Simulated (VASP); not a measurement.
## MgSi3N: relaxation of cell and atoms with PBE

MgSi3N:

```xyz
5
Lattice="4.1564 0.0000 0.0000 0.0000 4.1564 0.0000 0.0000 0.0000 4.1564" Properties=species:S:1:pos:R:3 pbc="T T T"
Mg    0.0000    0.0000    0.0000
Si    0.0000    2.0782    2.0782
Si    2.0782    0.0000    2.0782
Si    2.0782    2.0782    0.0000
N     2.0782    2.0782    2.0782
```

The cell was generated, and may not be a known phase.

```
Program                : VASP 6.6.1
Task                   : relaxation of cell and atoms
Functional             : PBE
Potentials or basis    : VASP PAW PBE potentials, release 64 (Mg, Si, N)
Cutoff                 : 600 eV
k mesh                 : 10 × 10 × 10
Occupations            : gaussian, width 0.1 eV
Spin                   : no spin polarisation
Dipole correction      : no
Further INCAR settings : ALGO = Normal; EDIFF = 1e-07; IBRION = 2; EDIFFG = -0.01; NSW = 100; ISIF = 3
```

```
Pressure after relaxing : 0.1 GPa
Band gap on the k mesh  : zero (an odd number of electrons rules out a gap without spin polarisation)
```

Final structure:
```cif
data_structure
_symmetry_space_group_name_H-M 'P 1'
_symmetry_Int_Tables_number 1
_cell_length_a 4.1564
_cell_length_b 4.1564
_cell_length_c 4.1564
_cell_angle_alpha 90.000
_cell_angle_beta 90.000
_cell_angle_gamma 90.000
_cell_volume 71.81
loop_
_atom_site_label
_atom_site_type_symbol
_atom_site_fract_x
_atom_site_fract_y
_atom_site_fract_z
_atom_site_occupancy
Mg1 Mg 0.00000 0.00000 0.00000 1
Si1 Si 0.00000 0.50000 0.50000 1
Si2 Si 0.50000 0.00000 0.50000 1
Si3 Si 0.50000 0.50000 0.00000 1
N1 N 0.50000 0.50000 0.50000 1
```

Levels at points of the mesh, in eV from the Fermi level:
```tsv
k point	band 6	band 7	band 8	band 9	band 10	band 11	band 12	band 13
(0.00, 0.00, 0.00)	-4.62	-4.62	0.46	0.46	0.46	2.67	2.67	2.67
(0.50, 0.00, 0.00)	-3.78	-2.46	-1.10	-1.10	-0.55	1.74	1.74	1.95
(0.50, 0.50, 0.00)	-4.84	-1.41	-1.41	-0.35	-0.35	1.91	1.91	3.16
(0.50, 0.50, 0.50)	-4.68	-4.68	-1.28	0.43	0.43	0.43	3.17	5.72
```

It took 80 s on 1 thread of Intel Xeon 8481C, with other jobs on the host, peak memory 0.25 GiB.

Caveat: the relaxation stopped at its first step, so nothing moved; an odd number of electrons without spin polarisation forces a metal; a magnetic or distorted state may lie lower.
